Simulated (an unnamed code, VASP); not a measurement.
TeWO: VASP beside the unnamed code

The input INCAR:

```
  ALGO = Normal
  DIPOL = 0.5 0.5 0.294
  EDIFF = 1E-7
  ENCUT = 520
  GGA = PE
  IDIPOL = 3
  ISIF = 2
  ISMEAR = -1
  LASPH = True
  LCHARG = False
  LDIPOL = True
  LREAL = False
  LWAVE = False
  NBANDS = 20
  NELM = 60
  PREC = Accurate
  SIGMA = 0.02
```

File KPOINTS:

```
k-points
0
Gamma
  12 12 1
```

The input POSCAR:

```
TeWO
1.0
    3.1570937601      0.0000000000      0.0000000000
   -1.5785468801      2.7478627119      0.0000000000
    0.0000000000      0.0000000000     30.6454919224
W O Te
1 1 1
Direct
    0.3335282792      0.6670565583      0.3033933368
    0.6664962703      0.3329925407      0.3382085330
    0.6666421171      0.3332842343      0.2394412562
```

Input for the unnamed code:

```yaml
crystal:
  lattice:
    - [3.1570937601, 0.0, 0.0]
    - [-1.5785468801, 2.7478627119, 0.0]
    - [0.0, 0.0, 30.6454919224]
  atoms:
    - { symbol: W, position: [0.3335282792, 0.6670565583, 0.3033933368] }
    - { symbol: O, position: [0.6664962703, 0.3329925407, 0.338208533] }
    - { symbol: Te, position: [0.6666421171, 0.3332842343, 0.2394412562] }
  periodic: [true, true, false]
kpoints:
  mp_grid: { grid: [12, 12, 1] }
  band_path:
    path:
      - [0.0, 0.0, 0.0]
      - [0.5, 0.0, 0.0]
      - [0.3333333333, 0.3333333333, 0.0]
      - [0.45, 0.1, 0.0]
      - [0.0, 0.416667, 0.0]
    npoints: 1
hamiltonian:
  xc: pbe
scf:
  occupations: { method: fermi_dirac, width: 0.02 }
  n_extra_bands: 4
output:
  forces: true
  stress: true
  eigenvalues: true
  write_density: true
  write_potential: true
  elf: true
  volumetric_format: npy
```

Change from the starting cell: uniaxial_x strain -0.5%.

Alike in both runs: task single point; functional PBE; k mesh 12 × 12 × 1; occupations fermi-dirac, width 0.02 eV; no spin polarisation.

|  | VASP | unnamed code |
| --- | --- | --- |
| version | VASP 6.6.1 | unnamed code |
| potentials or method | VASP PAW PBE potentials, release 64 (W_sv, O, Te) | plane waves, PAW |
| plane-wave cutoff (eV) | 520 | 420 |
| valence electrons in the cell | 26 | 36 |

```tsv
	VASP	unnamed code	unnamed code less VASP
gap on the k mesh at the Fermi level (eV)	0.74	0.74	-0.001
rms of the force components (eV/Å)	0.182	0.161	-0.0207
```

Atom by atom the forces differ by 0.043 eV/Å (rms over components). With one functional, cell and mesh, what is left measures potentials, basis and numerics. VASP's potentials hold 26 valence electrons a cell and the unnamed code's 36, so a difference there can come from the potentials and not from the codes. The unnamed code's warnings: xc potential rough in thin density.

Neither program's run includes spin-orbit coupling.

How long it took:

|  | VASP | unnamed code |
| --- | --- | --- |
| wall time | not given | 20 s |
| run on | 1 core | 4 threads |
| processor | AMD EPYC 9R45 (Zen 5) | Intel Xeon at 2.5 GHz (Skylake/Cascade Lake) |
| launch command | `mpirun -np 1 vasp_std > vasp.out` | `dft run input.yaml --threads 4 --pin off --max-ram 5529MiB --backend cpu --events-out ev --progress --plain --runs-dir out` |

Each run was timed once on a shared host, so it is rough. A time includes anything else that the run computed. The unnamed code was a development build.
